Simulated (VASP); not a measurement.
Wanted: the native input for a VASP 6.6.1 run.

```yaml
Task: single point
Functional: PBE
Potentials_or_basis: VASP PAW PBE potentials, release 64 (Ni, O, Se)
Cutoff: 520 eV
k_mesh: 12 × 12 × 1
Occupations: fermi-dirac, width 0.02 eV
Spin: no spin polarisation
Dipole_correction: yes
Further_INCAR_settings: ALGO = Normal; EDIFF = 1e-07; NBANDS = 18
```

The structure of NiSeO lies in POSCAR:

```
NiSeO
1.0
    3.1420630988      0.0000000000      0.0000000000
   -1.5710315494      2.7211064638      0.0000000000
    0.0000000000      0.0000000000     28.9177926664
Ni O Se
1 1 1
Direct
    0.0000000000      0.0000000000      0.3173697240
    0.3333333333      0.6666666667      0.3465547862
    0.6666666667      0.3333333333      0.2697567120
```

One way to write it, as run:

INCAR

```
SYSTEM = NiSeO
PREC = Accurate ; ENCUT = 520
EDIFF = 1E-7 ; ISMEAR = -1
SIGMA = 0.02 ; LREAL = .False.
LASPH = .True. ; NELM = 80
ALGO = Normal ; ISIF = 2
LWAVE = .False. ; LCHARG = .False.
LDIPOL = .True. ; IDIPOL = 3
DIPOL = 0.5 0.5 0.311 ; GGA = PE
NBANDS = 18
```

KPOINTS

```
regular mesh
0
Gamma
  12 12 1
  0 0 0
```

Potentials or basis: VASP PAW PBE potentials, release 64 (Ni, O, Se).

The run is started by

```bash
$ cat potpaw_PBE.64/Ni/POTCAR potpaw_PBE.64/O/POTCAR potpaw_PBE.64/Se/POTCAR > POTCAR
$ mpirun -np 1 vasp_std > vasp.out
```

It gave:

```
Largest force          : 0.452 eV/Å
Band gap on the k mesh : zero (bands 11 and 12 overlap by 0.08 eV)
```

Caveat: the run has no spin polarisation; semilocal functionals often make such compounds metallic where correlation or magnetic order opens a gap, which also shifts bond lengths.

Wall time 98 s on 1 thread of Oxide Virtual Turin-like Processor (shared host), peak memory 0.36 GiB.
